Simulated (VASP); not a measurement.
Here is a VASP 6.6.1 calculation.

Contents of INCAR:

```
SYSTEM = HgTe
PREC     = Accurate       ! precision mode
ENCUT    = 520            ! plane-wave cutoff, eV
EDIFF    = 1E-6           ! SCF threshold, eV
ISMEAR   = 0              ! smearing method
SIGMA    = 0.02           ! smearing width, eV
LREAL    = .False.        ! projectors in reciprocal space
LASPH    = .True.         ! aspherical terms in the spheres
NELM     = 100            ! most SCF steps
ALGO     = Normal         ! electronic algorithm
ISIF     = 2              ! what is computed and relaxed
LWAVE    = .False.        ! write WAVECAR
LCHARG   = .False.        ! write CHGCAR
GGA      = PS             ! functional
NBANDS   = 36             ! bands
```

KPOINTS

```
regular mesh
0
Gamma
  2 2 1
  0 0 0
```

File POSCAR:

```
HgTe
1.0
    4.6424429264      0.0059962511     -0.0007900577
   -2.3160285574      3.9718876761     -0.0128835687
   -0.0017688822     -0.0343290411     10.3483959056
Hg Te
3 3
Direct
    0.2920638526      0.2804832855     -0.0052256170
   -0.0067127915      0.6882725867      0.6532619996
    0.7269363640     -0.0221242107      0.3383654017
    0.4869528383      0.4755015998      0.4779970441
   -0.0017552248      0.5183156589      0.1756623985
    0.4991542618     -0.0173562254      0.8372897504
```

Potentials or basis: VASP PAW PBE potentials, release 64 (Hg, Te).

Run with:

```console
$ cat potpaw_PBE.64/Hg/POTCAR potpaw_PBE.64/Te/POTCAR > POTCAR
$ mpirun -np 1 vasp_std > vasp.out
```

Problem. Predict the pressure.

Solution. 3.3 GPa.

Problem. What does it give for the largest force?

Solution. 2.652 eV/Å.

Stress tensor (GPa, compression positive):
```
 2.97 -0.48 -0.55
-0.48  5.97 -2.15
-0.55 -2.15  1.01
```

Caveat: the k points lie up to 0.79 Å⁻¹ apart; the PAW data sets were made with another functional, which shifts forces and pressure a little.

The PBEsol single point behind this (6 atoms in its input) needed 29 s of wall time on one MPI rank of Intel Xeon 6975P-C. The host was shared with other jobs.
